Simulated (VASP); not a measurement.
Write the native input for VASP 6.6.1 that does the following.

```yaml
Task: single point
Functional: PBE
Potentials_or_basis: VASP PAW PBE potentials, release 64 (Be, Te)
Cutoff: 520 eV
k_mesh: 12 × 12 × 4
Occupations: gaussian, width 0.1 eV
Spin: no spin polarisation
Dipole_correction: no
Further_INCAR_settings: LREAL = Auto; ALGO = Fast; EDIFF = 1e-07; NBANDS = 34
```

The structure of Be7Te lies in POSCAR:

```
Be7Te
1.0
    3.8825285903      0.0000000000      0.0000000000
   -1.9412642952      3.3623683901      0.0000000000
    0.0000000000      0.0000000000     14.2460812078
Be Te
14 2
Direct
    0.0044205662      0.3390235243      0.1901466777
    0.3333333333      0.6666666667      0.3231037054
    0.6609764757      0.6653970418      0.1901466777
    0.3346029582      0.9955794338      0.1901466777
    0.6653970418      0.0044205662      0.8098533223
    0.6666666667      0.3333333333      0.6768962946
    0.9955794338      0.6609764757      0.8098533223
    0.3390235243      0.3346029582      0.8098533223
    0.3337586369      0.0004751115      0.9370868411
    0.0004751115      0.6667164746      0.0629131589
    0.3332835254      0.3337586369      0.0629131589
    0.9995248885      0.3332835254      0.9370868411
    0.6662413631      0.9995248885      0.0629131589
    0.6667164746      0.6662413631      0.9370868411
    0.0000000000      0.0000000000      0.6097172577
    0.0000000000      0.0000000000      0.3902827423
```

The input as run:

INCAR

```
  ALGO = Fast
  EDIFF = 1E-7
  ENCUT = 520
  GGA = PE
  ISIF = 2
  ISMEAR = 0
  LASPH = T
  LCHARG = F
  LREAL = Auto
  LWAVE = F
  NBANDS = 34
  NELM = 80
  PREC = Accurate
  SIGMA = 0.1
```

KPOINTS

```
k-points
0
Gamma
  12 12 4
```

Potentials or basis: VASP PAW PBE potentials, release 64 (Be, Te).

Launch:

```sh
$ cat potpaw_PBE.64/Be/POTCAR potpaw_PBE.64/Te/POTCAR > POTCAR
$ mpirun -np 1 vasp_std > vasp.out
```

Results of the run:

```json
{"Pressure": "0.1 GPa", "Largest force": "0.021 eV/Å", "Band gap on the k mesh": "zero (bands 20 and 21 overlap by 0.78 eV)"}
```

Caveat: semilocal functionals underestimate gaps, and a narrow one can read as zero; spin-orbit coupling is left out, which moves the levels of the heavy elements.

Wall time 26 min on 1 thread of Intel Xeon 8259CL (shared host), peak memory 0.56 GiB.
